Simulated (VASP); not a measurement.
Input of a VASP 6.6.1 run:

The input INCAR:

```
PREC = Accurate ; ENCUT = 520
EDIFF = 1E-6 ; ISMEAR = 0
SIGMA = 0.1 ; LREAL = F
LASPH = T ; NELM = 80
ALGO = Normal ; ISIF = 2
LWAVE = F ; LCHARG = T
GGA = PS ; LELF = T
LVHAR = T ; NBANDS = 32
```

Contents of KPOINTS:

```
Automatic mesh
0
Gamma
  12 12 6
```

File POSCAR:

```
NbAs2
1.0
    4.6665238742     -1.6806614348      0.0030134054
    4.6665238742      1.6806614348      0.0030134054
   -3.8180518623      0.0000000000      6.7705417316
Nb As
2 4
Direct
    0.8248355560      0.8615023583      0.3043761784
    0.1384976417      0.1751644440      0.6956238216
    0.1228481319      0.1595152874      0.0282770863
    0.8404847126      0.8771518681      0.9717229137
    0.5764885905      0.6131546328      0.3917967235
    0.3868453672      0.4235114095      0.6082032765
```

Potentials or basis: VASP PAW PBE potentials, release 64 (Nb_sv, As).

The run is started by

```sh
$ cat potpaw_PBE.64/Nb_sv/POTCAR potpaw_PBE.64/As/POTCAR > POTCAR
$ mpirun -np 1 vasp_std > vasp.out
```

Predict the band gap on the k mesh.

zero (bands 23 and 24 overlap by 0.34 eV).

What does it give for the largest force?

0.026 eV/Å.

Estimate the pressure.

0.2 GPa.

Stress tensor (GPa, compression positive):
```
0.29 0.00 0.00
0.00 0.12 0.00
0.00 0.00 0.11
```

Caveat: the PAW data sets were made with another functional, which shifts forces and pressure a little.

The PBEsol single point behind this (6 atoms in its input) needed 27 min of wall time on one MPI rank of Intel Xeon 8259CL. The host was shared with other jobs.
